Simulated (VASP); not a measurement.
Input of a VASP 6.6.1 run:

Contents of POSCAR:

```
Y
1.0
    5.5293271507      0.0000000000      0.0000000000
   -2.7646635753      4.7885377783      0.0000000000
    0.0000000000      0.0000000000      3.4490807497
Y
3
Direct
    0.0000000000      0.0000000000      0.0000000000
    0.3333333333      0.6666666667      0.5000000000
    0.6666666667      0.3333333333      0.5000000000
```

File INCAR.step1:

```
SYSTEM = Y
PREC = Accurate
ENCUT = 550
ISMEAR = -1
SIGMA = 0.1
LREAL = .False.
LASPH = .True.
NELM = 120
NBANDS = 24
GGA = PE
ALGO = Normal
EDIFF = 1E-5
LWAVE = .True.
LCHARG = .False.
GGA_COMPAT = .False.
```

File INCAR.step2:

```
SYSTEM = Y
PREC = Accurate
ENCUT = 550
EDIFF = 1E-6
ISMEAR = -1
SIGMA = 0.1
LREAL = .False.
LASPH = .True.
NELM = 120
ALGO = Normal
ISIF = 2
LWAVE = .False.
LCHARG = .False.
METAGGA = R2SCAN
LMIXTAU = .True.
NBANDS = 24
ISTART = 1
GGA_COMPAT = .False.
```

KPOINTS

```
Automatic mesh
0
Gamma
  7 7 10
  0 0 0
```

Potentials or basis: VASP PAW PBE potentials, release 64 (Y_sv).

The run is started by

```bash
$ cat potpaw_PBE.64/Y_sv/POTCAR > POTCAR
$ cp INCAR.step1 INCAR
$ mpirun -np 1 vasp_std > vasp.out
$ cp INCAR.step2 INCAR
$ mpirun -np 1 vasp_std > vasp.out
```

(1) What does it give for the band gap on the k mesh?

(2) What does it give for the pressure?

## Answers

(1) zero (an odd number of electrons rules out a gap without spin polarisation).

(2) 3.8 GPa.

Caveat: the cell stands under pressure; the PAW data sets were made with another functional, which shifts forces and pressure a little.

The r2SCAN single point behind this (3 atoms in its input) needed 9 min of wall time on one MPI rank of virtual AMD Turin. The host was shared with other jobs.
